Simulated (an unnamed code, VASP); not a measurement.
## One calculation of TiH4, two programs

```
Ti H
1.0
     2.92395    0.00000    0.00000
    -1.46197    2.53221    0.00000
     0.00000    0.00000    4.08311
Ti H
1 4
Direct
  0.00000 0.00000 0.00000
  0.33333 0.66667 0.24956
  0.33333 0.66667 0.75044
  0.66667 0.33333 0.24956
  0.66667 0.33333 0.75044
```

Change from the starting cell: ordered vacancies on the cation sites of aluminium diboride (P6/mmm, No. 191).

Alike in both runs: functional PBE; k mesh 6 × 6 × 4; occupations gaussian, width 0.1 eV; no spin polarisation.

The unnamed code relaxed the structure, and its values are those at the end. VASP's run is a single point on that final structure, the one shown.

```csv
,VASP,unnamed code
version,VASP 6.6.1,unnamed code
potentials or method,"VASP PAW PBE potentials, release 64 (Ti_sv, H)","scalar-relativistic, plane waves, PAW"
plane-wave cutoff (eV),520,420
valence electrons in the cell,16,16
```

|  | VASP | unnamed code | unnamed code less VASP |
| --- | --- | --- | --- |
| gap on the k mesh at the Fermi level (eV) | none | none | - |
| pressure (GPa) | -0.2 | 0.0 | +0.18 |
| rms of the force components (eV/Å) | 0.008 | 0.006 | -0.0024 |

A gap of «none» marks a metal or a gap that the smearing closes. The functional is the same, so the differences come from potentials, cutoffs and numerics.

The k mesh is coarse, so the values compare programs but aren't converged.

Run times:

|  | unnamed code | VASP |
| --- | --- | --- |
| wall time | 14 s | not given |
| run on | 1 thread | 1 core |
| processor | Arm Neoverse V1 | Intel Xeon Platinum 8488C (Sapphire Rapids) |
| launch command | `dft run input.yaml --threads 1 --pin off --max-ram 2048MiB --backend cpu --events-out ev --progress --plain --runs-dir out` | `mpirun -np 1 vasp_std > vasp.out` |

Each time is that of a single run on a shared host, so it is rough. The unnamed code's time covers its whole relaxation, of 12 steps. The unnamed code was a development build. These times show the scale of the cost.
